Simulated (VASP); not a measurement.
# Ni: density of states with PBE

The system is Ni.

```xyz
1
Lattice="-1.3978 1.3978 1.3978 1.3978 -1.3978 1.3978 1.3978 1.3978 -1.3978" Properties=species:S:1:pos:R:3 pbc="T T T"
Ni    0.0000    0.0000    0.0000
```

```
Program                 : VASP 6.6.1
Task                    : density of states
Functional              : PBE
Potentials or basis     : VASP PAW PBE potentials, release 64 (Ni)
Cutoff                  : 520 eV
k mesh                  : 21 × 21 × 21
Occupations             : fermi-dirac, width 0.1 eV
Spin                    : no spin polarisation
Dipole correction       : no
k mesh for the DOS      : 32 × 32 × 32
Occupations for the DOS : tetrahedron
Further INCAR settings  : ALGO = Normal; EDIFF = 1e-06
```

* Valence electrons inside the program's atomic spheres: Ni 9.31

Levels at points of the mesh, in eV from the Fermi level:
| k point | band 1 | band 2 | band 3 | band 4 | band 5 | band 6 | band 7 | band 8 | band 9 |
| --- | --- | --- | --- | --- | --- | --- | --- | --- | --- |
| (0.00, 0.00, 0.00) | -8.78 | -1.87 | -1.87 | -1.87 | -0.55 | -0.55 | 26.45 | 26.45 | 26.45 |
| (0.50, 0.00, 0.00) | -4.32 | -2.80 | -0.60 | -0.39 | 0.35 | 0.40 | 6.70 | 19.13 | 20.12 |
| (0.50, 0.50, 0.50) | -3.90 | -3.90 | 0.18 | 0.18 | 0.18 | 9.86 | 9.86 | 9.86 | 15.76 |

Wall time 57 s on 1 thread of Intel(R) Xeon(R) 6975P-C (Granite Rapids), with other jobs on the host, peak memory 0.26 GiB.

Caveat: the run has no spin polarisation. Spin polarisation is off, so any magnetic state and its effect on volume and gap are missing.
